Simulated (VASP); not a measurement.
Here is a VASP 6.6.1 calculation.

File INCAR:

```
  ALGO = Normal
  EDIFF = 1E-6
  ENCUT = 520
  GGA = PS
  ISIF = 2
  ISMEAR = -1
  ISPIN = 2
  IVDW = 13
  LASPH = True
  LCHARG = True
  LELF = True
  LMAXMIX = 4
  LORBIT = 11
  LREAL = False
  LVHAR = True
  LWAVE = False
  MAGMOM = 2 1
  NBANDS = 22
  NELM = 150
  PREC = Accurate
  SIGMA = 0.05
```

File KPOINTS:

```
k-points
0
Gamma
  9 9 9
```

The input POSCAR:

```
TiCo
1.0
    2.9263782665      0.0000000000      0.0000000000
    0.0000000000      2.9263782665      0.0000000000
    0.0000000000      0.0000000000      2.9263782665
Co Ti
1 1
Direct
    0.5000000000      0.5000000000      0.5000000000
    0.0000000000      0.0000000000      0.0000000000
```

Potentials or basis: VASP PAW PBE potentials, release 64 (Co, Ti_sv).

Command:

```bash
$ cat potpaw_PBE.64/Co/POTCAR potpaw_PBE.64/Ti_sv/POTCAR > POTCAR
$ mpirun -np 1 vasp_std > vasp.out
```

Task: Predict the dispersion energy per atom.

Result: -0.187 eV.

Task: Predict the pressure.

Result: -0.5 GPa.

Task: What does it give for the net moment?

Result: 0.56 μB per cell.

Caveat: the PAW data sets were made with another functional, which shifts forces and pressure a little.

Run time: the PBEsol+D4 single point behind this (2 atoms in its input) took 24 s on one MPI rank of Intel Xeon Platinum 8488C (Sapphire Rapids). The host was shared with other jobs.
